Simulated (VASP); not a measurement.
# Ni (Fm-3m) in VASP: notebook, part 2 of 2

VASP 6.6.1. The steps go on from the part before.

## (6) Single point, PBE

This run uses another cell than the first one, of 10.85 Å³/atom, 0.996 times its volume.

Contents of INCAR:

```
PREC = Accurate ; ENCUT = 600
EDIFF = 1E-6 ; ISMEAR = -1
SIGMA = 0.1 ; LREAL = False
LASPH = True ; NELM = 120
ALGO = Normal ; ISIF = 2
LWAVE = False ; LCHARG = False
GGA = PE ; NBANDS = 11
GGA_COMPAT = False
```

Contents of KPOINTS:

```
regular mesh
0
Gamma
  4 4 4
```

Contents of POSCAR:

```
Ni
1.0
    0.0000000000      1.7572466680      1.7572466680
    1.7572466680      0.0000000000      1.7572466680
    1.7572466680      1.7572466680      0.0000000000
Ni
1
Direct
    0.0000000000      0.0000000000      0.0000000000
```

Potentials or basis: VASP PAW PBE potentials, release 64 (Ni).

Started as:

```bash
$ cat potpaw_PBE.64/Ni/POTCAR > POTCAR
$ mpirun -np 1 vasp_std > vasp.out
```

OUTCAR:

```text
PREC = Accurate
   ENCUT = 600
   EDIFF = 1E-6
   ISMEAR = -1
   LREAL = False
   LASPH = True
   NELM = 120
   ISIF = 2
   GGA = PE

 ion  position               nearest neighbor table
   1  0.000  0.000  0.000-

  LATTYP: Found a face centered cubic cell.
 ALAT       =     3.5144933360

  Lattice vectors:

 A1 = (   0.0000000000,   1.7572466680,   1.7572466680)
 A2 = (   1.7572466680,   0.0000000000,   1.7572466680)
 A3 = (   1.7572466680,   1.7572466680,   0.0000000000)

Analysis of symmetry for initial positions (statically):
=====================================================================
 Subroutine PRICEL returns:
 Original cell was already a primitive cell.

 Routine SETGRP: Setting up the symmetry group for a
 face centered cubic supercell.

 Subroutine GETGRP returns: Found 48 space group operations
 (whereof 48 operations were pure point group operations)
 out of a pool of 48 trial point group operations.

The static configuration has the point symmetry O_h .

Analysis of symmetry for dynamics (positions and initial velocities):
=====================================================================
 Subroutine PRICEL returns:
 Original cell was already a primitive cell.

 Routine SETGRP: Setting up the symmetry group for a
 face centered cubic supercell.

 Subroutine GETGRP returns: Found 48 space group operations
 (whereof 48 operations were pure point group operations)
 out of a pool of 48 trial point group operations.

The dynamic configuration has the point symmetry O_h .

 Subroutine INISYM returns: Found 48 space group operations
 (whereof 48 operations are pure point group operations),
 and found     1 'primitive' translations

----------------------------------------------------------------------------------------

[... 95 lines left out ...]
  Fermi-wavevector in a.u.,A,eV,Ry     =   1.593060  3.010447 34.529407  2.537840
  Thomas-Fermi vector in A             =   2.691349
   LORBIT       =      0    0 simple, 1 ext, 2 COOP (PROOUT), +10 PAW based schemes
   GGA     = PE    functional components
   LHFCALC =     F    Hartree Fock is set to
   AEXX    =    0.0000 exact exchange contribution
   IVDW    =     0    specifies the selected vdW correction
   LEPSILON=     F    determine dielectric tensor
   LRPA    =     F    only Hartree local field effects (RPA)
 non-spin polarized calculation
  energy-cutoff  :      600.00
  volume of cell :       10.85
 maximum number of plane-waves:       380
   NGX =  9   NGY =  9   NGZ =  9

 number of electron      10.0000009 magnetization

 Free energy of the ion-electron system (eV)
  ---------------------------------------------------
  ext. energy  EPLUGINS =         0.00000000
  ---------------------------------------------------
  free energy    TOTEN  =        -5.52452877 eV

  energy without entropy =       -5.42830213  energy(sigma->0) =       -5.47641545

 E-fermi :   9.2803     XC(G=0): -13.2738

 val. band max:        9.2135907152   @ k =   0.5000   0.2500   0.0000
 cond. band min:       9.3433012984   @ k =   0.5000   0.5000   0.0000
 fundamental gap:      0.1297105831
 Fermi energy:         9.2802641689

 k-point     1 :       0.0000    0.0000    0.0000
  band No.  band energies     occupation
      1       0.3636      2.00000
      2       7.3249      2.00000
      3       7.3249      2.00000
      4       7.3249      2.00000
      5       8.4242      1.99962
      6       8.4242      1.99962
      7      33.0751      0.00000
      8      37.0269      0.00000
      9      37.0269      0.00000
     10      37.0269      0.00000
     11      40.0254      0.00000
[... 85 lines left out ...]
 k-point     8 :      -0.2500    0.5000    0.2500
  band No.  band energies     occupation
      1       5.8160      2.00000
      2       6.6201      2.00000
      3       6.6201      2.00000
      4       8.3464      1.99982
      5       9.3444      0.68982
      6      17.2339      0.00000
      7      17.2339      0.00000
      8      19.4604      0.00000
      9      20.6090      0.00000
     10      39.9488      0.00000
     11      39.9488      0.00000

------------------------ aborting loop because EDIFF is reached ----------------------------------------

  FORCE on cell =-STRESS in cart. coord.  units (eV):
  Direction    XX          YY          ZZ          XY          YZ          ZX
  --------------------------------------------------------------------------------------
  -------------------------------------------------------------------------------------
  Total       -0.1371178     -0.1371178     -0.1371178      0.0000000      0.0000000     -0.0000000
  in kB      -20.2430678    -20.2430678    -20.2430678      0.0000000      0.0000000     -0.0000000
  external PRESSURE =     -20.2430678 kB  Pullay stress =       0.0000000 kB

 VOLUME and BASIS-vectors are now :
 -----------------------------------------------------------------------------
  energy-cutoff  :      600.00
  volume of cell :       10.85
      direct lattice vectors                 reciprocal lattice vectors
     0.000000000  1.757246668  1.757246668    -0.284536035  0.284536035  0.284536035
     1.757246668  0.000000000  1.757246668     0.284536035 -0.284536035  0.284536035
     1.757246668  1.757246668  0.000000000     0.284536035  0.284536035 -0.284536035

 POSITION                                       TOTAL-FORCE (eV/Angst)
 -----------------------------------------------------------------------------------
      0.00000      0.00000      0.00000         0.000000      0.000000      0.000000
 -----------------------------------------------------------------------------------
    total drift:                                0.000000      0.000000      0.000000

  FREE ENERGIE OF THE ION-ELECTRON SYSTEM (eV)
  ---------------------------------------------------
  free  energy   TOTEN  =        -5.5245287681 eV

  energy  without entropy=       -5.4283021282  energy(sigma->0) =       -5.47641545
```

OSZICAR:

```text
N       E                     dE             d eps       ncg     rms          rms(c)
DAV:   1     0.309799972214E+02    0.30980E+02   -0.56073E+03   184   0.143E+03
DAV:   2    -0.566684701913E+01   -0.36647E+02   -0.34942E+02   185   0.180E+02
DAV:   3    -0.655013676767E+01   -0.88329E+00   -0.88142E+00   213   0.326E+01
DAV:   4    -0.655832312378E+01   -0.81864E-02   -0.81839E-02   208   0.282E+00
DAV:   5    -0.655845339277E+01   -0.13027E-03   -0.13027E-03   197   0.300E-01    0.950E+00
DAV:   6    -0.586053843561E+01    0.69791E+00   -0.12856E+01   203   0.513E+01    0.570E+00
DAV:   7    -0.556074661058E+01    0.29979E+00   -0.27518E+00   203   0.209E+01    0.195E+00
DAV:   8    -0.552661869830E+01    0.34128E-01   -0.12555E-01   200   0.440E+00    0.450E-01
DAV:   9    -0.552452071038E+01    0.20980E-02   -0.15127E-03   195   0.657E-01    0.884E-02
DAV:  10    -0.552453627172E+01   -0.15561E-04   -0.19280E-05   231   0.644E-02    0.462E-02
DAV:  11    -0.552452943475E+01    0.68370E-05   -0.64334E-05   203   0.959E-02    0.781E-03
DAV:  12    -0.552452876806E+01    0.66670E-06   -0.98324E-07    97   0.136E-02
   1 F= -.55245288E+01 E0= -.54764154E+01  d E =-.962266E-01
```

stdout:

```text
POSCAR found type information on POSCAR Ni
 POSCAR found :  1 types and       1 ions
 scaLAPACK will be used
 LDA part: xc-table for (Slater+PW92), standard interpolation
 POSCAR, INCAR and KPOINTS ok, starting setup
 FFT: planning ... GRIDC
 FFT: planning ... GRID_SOFT
 FFT: planning ... GRID
 WAVECAR not read
 entering main loop
```

Wall time 4.4 s (1 thread of Intel Xeon Platinum 8259CL at 2.50GHz (Skylake/Cascade Lake), shared host); peak memory 0.12 GiB.

What came out:

| Property | Result |
| --- | --- |
| Free energy | -5.5245 eV |
| Pressure | -2.0 GPa |
| Band gap on the k mesh | zero (band 5 reaches 9.34 eV, above the bottom of band 6 at 8.42 eV) |

Levels at points of the mesh, in eV from the Fermi level:
| k point | band 2 | band 3 | band 4 | band 5 | band 6 | band 7 | band 8 | band 9 |
| --- | --- | --- | --- | --- | --- | --- | --- | --- |
| (0.00, 0.00, 0.00) | -1.96 | -1.96 | -1.96 | -0.86 | -0.86 | 23.79 | 27.75 | 27.75 |
| (0.50, 0.00, 0.00) | -2.00 | -2.00 | -0.20 | -0.12 | -0.12 | 6.00 | 22.29 | 24.89 |
| (0.50, 0.50, 0.00) | -3.79 | -0.13 | 0.06 | 0.06 | 2.56 | 9.48 | 14.98 | 14.98 |

Caveat: the k points lie up to 0.77 Å⁻¹ apart; the run has no spin polarisation. Spin polarisation is off, so any magnetic state and its effect on volume and gap are missing.

## (7) Summary

```csv
spin,cell,k mesh,cutoff (eV),smearing,gap on the mesh (eV),pressure (GPa),moment (μB)
"non-collinear, typed start, SOC","a = 2.489 Å, angles 60.0°, 1 atom",15 × 15 × 15,520,fermi-dirac 0.05 eV,-,0.0,0.64
"collinear, ferromagnetic start","a = 2.553 Å, angles 60.0°, 1 atom",25 × 25 × 25,520,fermi-dirac 0.05 eV,none,-12.6,0.64
"collinear, ferromagnetic start","a = 2.584 Å, angles 60.0°, 1 atom",25 × 25 × 25,520,fermi-dirac 0.05 eV,none,-16.8,0.65
off,"a = 2.485 Å, angles 60.0°, 1 atom",2 × 2 × 2,600,fermi-dirac 0.1 eV,none,34.4,-
off,"a = 2.485 Å, angles 60.0°, 1 atom",4 × 4 × 4,600,fermi-dirac 0.1 eV,none,-2.0,-
```

Alike in all rows: task single point; level PBE; potentials or basis VASP PAW PBE potentials, release 64 (Ni).

Caveats: some runs use coarse meshes.

Total energies depend on the potentials used, so only differences within one code and one set of settings carry meaning.
